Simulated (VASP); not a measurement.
Crystal: KZr2.

```
K Zr
1.0
     0.00000    4.11613    4.11613
     4.11613    0.00000    4.11613
     4.11613    4.11613    0.00000
K Zr
2 4
Direct
  0.00000 0.00000 0.00000
  0.25000 0.25000 0.25000
  0.62500 0.62500 0.62500
  0.12500 0.62500 0.62500
  0.62500 0.62500 0.12500
  0.62500 0.12500 0.62500
```

* Program: VASP 6.6.1
* Task: relaxation of cell and atoms
* Functional: PBE
* Potentials or basis: VASP PAW PBE potentials, release 64 (K_sv, Zr_sv)
* Cutoff: 600 eV
* k mesh: 4 × 4 × 4
* Occupations: gaussian, width 0.1 eV
* Spin: no spin polarisation

At the start: pressure 15.3 GPa; volume 23.25 Å³/atom.

How do energy, volume and symmetry change on relaxing?

Over 3 steps the energy falls by 295.7 meV/atom and the volume is 30.51 Å³/atom (+31.3 %); space group Fd-3m (No. 227, to 0.1 Å) before and after.

Step by step:
```
step  energy change (eV)  largest force (eV/Å)  pressure (GPa)  volume (Å³)
   1              0.0000                0.0000           15.28       139.48
   2             -1.7531                0.0000           -1.14       189.18
   3             -1.7742                0.0000            0.06       183.07
```

Final structure:
```yaml
crystal:
  lattice:
    - [0.00000, 4.50673, 4.50673]
    - [4.50673, 0.00000, 4.50673]
    - [4.50673, 4.50673, 0.00000]
  atoms:
    - { symbol: K, position: [0.00000, 0.00000, 0.00000] }
    - { symbol: K, position: [0.25000, 0.25000, 0.25000] }
    - { symbol: Zr, position: [0.62500, 0.62500, 0.62500] }
    - { symbol: Zr, position: [0.12500, 0.62500, 0.62500] }
    - { symbol: Zr, position: [0.62500, 0.62500, 0.12500] }
    - { symbol: Zr, position: [0.62500, 0.12500, 0.62500] }
```

Caveat: the volume moved by over 15 % at a fixed basis, so the end points are rough.

Timing: a run of the PBE cell relaxation behind this (6 atoms in its input) took 4.7 min on one MPI rank of Intel Xeon 8481C. The command was `mpirun -np 1 vasp_std > vasp.out`. The host was shared with other jobs.
